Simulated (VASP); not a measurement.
# AcAs in VASP: a series of runs, part 2 of 2

VASP 6.6.1. Earlier steps stand in the parts before.

## Step 5: Single point, PBEsol (atom 2 (As) moved 0.12 Å along y)

INCAR reads:

```
SYSTEM = AcAs
  PREC = Accurate
  ENCUT = 520
  EDIFF = 1E-6
  ISMEAR = 0
  SIGMA = 0.05
  LREAL = .False.
  LASPH = .True.
  NELM = 100
  ALGO = Fast
  ISIF = 2
  LWAVE = .False.
  LCHARG = .True.
  GGA = PS
  LELF = .True.
  LVHAR = .True.
  NBANDS = 15
```

KPOINTS reads:

```
Automatic mesh
0
Gamma
  8 8 8
  0 0 0
```

POSCAR reads:

```
AcAs
1.0
    2.2452531275      1.2962974976      3.6726032019
   -2.2452531275      1.2962974976      3.6726032019
    0.0000000000     -2.5925949951      3.6726032019
Ac As
1 1
Direct
    0.5000000000      0.5000000000      0.5000000000
    0.0154285571      0.0154285571     -0.0308571143
```

Potentials or basis: VASP PAW PBE potentials, release 64 (Ac, As).

Launch:

```bash
> cat potpaw_PBE.64/Ac/POTCAR potpaw_PBE.64/As/POTCAR > POTCAR
> mpirun -np 1 vasp_std > vasp.out
```

OUTCAR:

```text
SYSTEM = AcAs
   PREC = Accurate
   ENCUT = 520
   EDIFF = 1E-6
   ISMEAR = 0
   LREAL = .False.
   LASPH = .True.
   NELM = 100
   ISIF = 2
   GGA = PS

 ion  position               nearest neighbor table
   1  0.500  0.500  0.500-   2 3.08   2 3.13   2 3.13   2 3.23   2 3.23   2 3.28
   2  0.015  0.015  0.969-   1 3.08   1 3.13   1 3.13   1 3.23   1 3.23   1 3.28

  LATTYP: Found a trigonal (rhomboedric) cell.
 ALAT       =     4.4955047645
 COS(alpha) =     0.5011112724

  Lattice vectors:

 A1 = (   2.2452531275,   1.2962974976,   3.6726032019)
 A2 = (  -2.2452531275,   1.2962974976,   3.6726032019)
 A3 = (   0.0000000000,  -2.5925949951,   3.6726032019)

Analysis of symmetry for initial positions (statically):
=====================================================================
 Subroutine PRICEL returns:
 Original cell was already a primitive cell.

 Routine SETGRP: Setting up the symmetry group for a
 trigonal (rhombohedral) supercell.

 Subroutine GETGRP returns: Found  2 space group operations
 (whereof  2 operations were pure point group operations)
 out of a pool of 12 trial point group operations.

The static configuration has the point symmetry C_1h.

Analysis of symmetry for dynamics (positions and initial velocities):
=====================================================================
 Subroutine PRICEL returns:
 Original cell was already a primitive cell.

 Routine SETGRP: Setting up the symmetry group for a
 trigonal (rhombohedral) supercell.

 Subroutine GETGRP returns: Found  2 space group operations
 (whereof  2 operations were pure point group operations)
 out of a pool of 12 trial point group operations.

The dynamic configuration has the point symmetry C_1h.

 Subroutine INISYM returns: Found  2 space group operations
 (whereof  2 operations are pure point group operations),
 and found     1 'primitive' translations

----------------------------------------------------------------------------------------

                                     Primitive cell
[... 117 lines left out ...]
   LHFCALC =     F    Hartree Fock is set to
   AEXX    =    0.0000 exact exchange contribution
   IVDW    =     0    specifies the selected vdW correction
   LEPSILON=     F    determine dielectric tensor
   LRPA    =     F    only Hartree local field effects (RPA)
 non-spin polarized calculation
 RMM-DIIS sequential band-by-band and
 Gauss-broadening in eV      SIGMA  =   0.05
  energy-cutoff  :      520.00
  volume of cell :       64.14
 maximum number of plane-waves:      1759
 NGX is ok and might be reduce to    36
   NGX = 17   NGY = 17   NGZ = 17

 number of electron      16.0000000 magnetization

 Free energy of the ion-electron system (eV)
  ---------------------------------------------------
  ext. energy  EPLUGINS =         0.00000000
  ---------------------------------------------------
  free energy    TOTEN  =       -12.49598761 eV

  energy without entropy =      -12.49592197  energy(sigma->0) =      -12.49595479

 E-fermi :   4.9863     XC(G=0):  -9.7343

 val. band max:        4.9332665910   @ k =   0.0000   0.0000   0.0000
 cond. band min:       5.0264791465   @ k =   0.5000   0.5000   0.0000
 fundamental gap:      0.0932125556
 Fermi energy:         4.9863438660

 k-point     1 :       0.0000    0.0000    0.0000
  band No.  band energies     occupation
      1     -29.5062      2.00000
      2      -9.1202      2.00000
      3      -9.1161      2.00000
      4      -9.1145      2.00000
      5      -4.9495      2.00000
      6       4.9097      1.96974
      7       4.9270      1.90680
      8       4.9333      1.86671
      9       6.7519      0.00000
     10       6.7991      0.00000
     11       6.8357      0.00000
     12       7.3131      0.00000
     13       7.9045      0.00000
     14       7.9344      0.00000
[... 401 lines left out ...]
      2      -9.6449      2.00000
      3      -9.2295      2.00000
      4      -9.1321      2.00000
      5      -3.9682      2.00000
      6       2.4162      2.00000
      7       3.5430      2.00000
      8       4.0466      2.00000
      9       7.1060      0.00000
     10       7.6425      0.00000
     11       8.7372      0.00000
     12       9.0178      0.00000
     13      10.4292      0.00000
     14      10.7007      0.00000
     15      10.8710      0.00000

 [... further k-points ...]
[... 5 lines left out ...]
  --------------------------------------------------------------------------------------
  -------------------------------------------------------------------------------------
  Total        0.0500913      0.1224040      0.1030709      0.0000000      0.1344643      0.0000000
  in kB        1.2513472      3.0578123      2.5748480      0.0000000      3.3590954      0.0000000
  external PRESSURE =       2.2946691 kB  Pullay stress =       0.0000000 kB

 VOLUME and BASIS-vectors are now :
 -----------------------------------------------------------------------------
  energy-cutoff  :      520.00
  volume of cell :       64.14
      direct lattice vectors                 reciprocal lattice vectors
     2.245253127  1.296297498  3.672603202     0.222692040  0.128571309  0.090762142
    -2.245253127  1.296297498  3.672603202    -0.222692040  0.128571309  0.090762142
     0.000000000 -2.592594995  3.672603202     0.000000000 -0.257142619  0.090762142

 POSITION                                       TOTAL-FORCE (eV/Angst)
 -----------------------------------------------------------------------------------
      0.00000      0.00000      5.50890         0.000000      0.294707      0.016982
      0.00000     -2.47259      3.67260         0.000000     -0.294707     -0.016982
 -----------------------------------------------------------------------------------
    total drift:                                0.000000     -0.000513      0.000015

  FREE ENERGIE OF THE ION-ELECTRON SYSTEM (eV)
  ---------------------------------------------------
  free  energy   TOTEN  =       -12.4959876051 eV

  energy  without entropy=      -12.4959219665  energy(sigma->0) =      -12.49595479
```

Wall time 2.4 min (1 thread of Intel Xeon 6975P-C (Granite Rapids), shared host); peak memory 0.36 GiB.

Results:

```
Free energy            : -12.4960 eV
Pressure               : 0.2 GPa
Largest force          : 0.295 eV/Å
Band gap on the k mesh : 0.09 eV (least direct gap 0.23 eV)
```

Forces in eV/Å, atoms in the order of the input:
```
Ac   0.000  0.295  0.017
As   0.000 -0.295 -0.017
```

Stress tensor (GPa, compression positive):
```
0.13 0.00 0.00
0.00 0.31 0.34
0.00 0.34 0.26
```

Caveat: the cell differs from its parent crystal (atom 2 (As) moved 0.12 Å along y); the PAW data sets were made with another functional, which shifts forces and pressure a little; spin-orbit coupling is left out, which moves the levels of the heavy elements. A k mesh can miss the band edges.

## Step 6: Overview

| task | cell | cutoff (eV) | gap on the mesh (eV) | pressure (GPa) |
| --- | --- | --- | --- | --- |
| single point | as given, atomic positions A | 520 | none | 0.1 |
| relaxation of shape and atoms at fixed volume | relaxed, atomic positions A | 600 | none | 0.1 |
| single point | as given, atomic positions B | 520 | 0.09 | 0.2 |

Alike in all rows: level PBEsol; potentials or basis VASP PAW PBE potentials, release 64 (Ac, As); no spin polarisation; k mesh 8 × 8 × 8; smearing gaussian 0.05 eV.

Caveats: the PAW data sets were made with another functional, which shifts forces and pressure a little; spin-orbit coupling is left out, which moves the levels of the heavy elements.

Absolute energies hang on the potentials; compare differences alone.

The gap in the log of VASP goes by the Fermi energy; the results here count the filled bands.